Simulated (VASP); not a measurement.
Here is a VASP 6.6.1 calculation.

The input INCAR:

```
ALGO = Normal ; EDIFF = 1E-7
EDIFFG = -0.01 ; ENCUT = 600
GGA = PE ; GGA_COMPAT = F
IBRION = 2 ; ISIF = 3
ISMEAR = 0 ; LASPH = T
LCHARG = F ; LMAXMIX = 6
LREAL = F ; LWAVE = F
NELM = 200 ; NELMIN = 4
NSW = 100 ; PREC = Accurate
SIGMA = 0.1
```

File KPOINTS:

```
k-points
0
Gamma
  14 14 6
```

File POSCAR:

```
Tm2N
1.0
    3.2269809339      0.0000000000      0.0000000000
    0.0000000000      3.2269809339      0.0000000000
    0.0000000000      0.0000000000      7.3215795939
Tm N
2 1
Direct
    0.0000000000      0.0000000000      0.0000000000
    0.0000000000      0.0000000000      0.5000000000
    0.5000000000      0.5000000000      0.0000000000
```

Potentials or basis: VASP PAW PBE potentials, release 64 (Tm_3, N), 4f in core.

Launch:

```console
$ cat potpaw_PBE.64/Tm_3/POTCAR potpaw_PBE.64/N/POTCAR > POTCAR
$ mpirun -np 1 vasp_std > vasp.out
```

Q: What does it give for the relaxed cell?

A: a = 3.240 Å, b = 3.240 Å, c = 7.365 Å, α = 90.00°, β = 90.00°, γ = 90.00°.

Q: Estimate the relaxed volume.

A: 25.77 Å³/atom.

Q: Predict the space group after relaxing (to 0.1 Å).

A: P4/mmm (No. 123).

Final structure:
```cif
data_structure
_symmetry_space_group_name_H-M 'P 1'
_symmetry_Int_Tables_number 1
_cell_length_a 3.2400
_cell_length_b 3.2400
_cell_length_c 7.3651
_cell_angle_alpha 90.000
_cell_angle_beta 90.000
_cell_angle_gamma 90.000
_cell_volume 77.32
loop_
_atom_site_label
_atom_site_type_symbol
_atom_site_fract_x
_atom_site_fract_y
_atom_site_fract_z
_atom_site_occupancy
Tm1 Tm 0.00000 0.00000 0.00000 1
Tm2 Tm 0.00000 0.00000 0.50000 1
N1 N 0.50000 0.50000 0.00000 1
```

Caveat: spin-orbit coupling is left out, which moves the levels of the heavy elements; the 4f electrons are frozen in the core, so they carry no moment and show no levels; the run has no spin polarisation. Spin polarisation is off, so any magnetic state and its effect on volume and gap are missing.

Cost: the PBE cell relaxation behind this (3 atoms in its input) took 5 min of wall time on one MPI rank of Intel Xeon 6975P-C (Granite Rapids). The host was shared with other jobs.
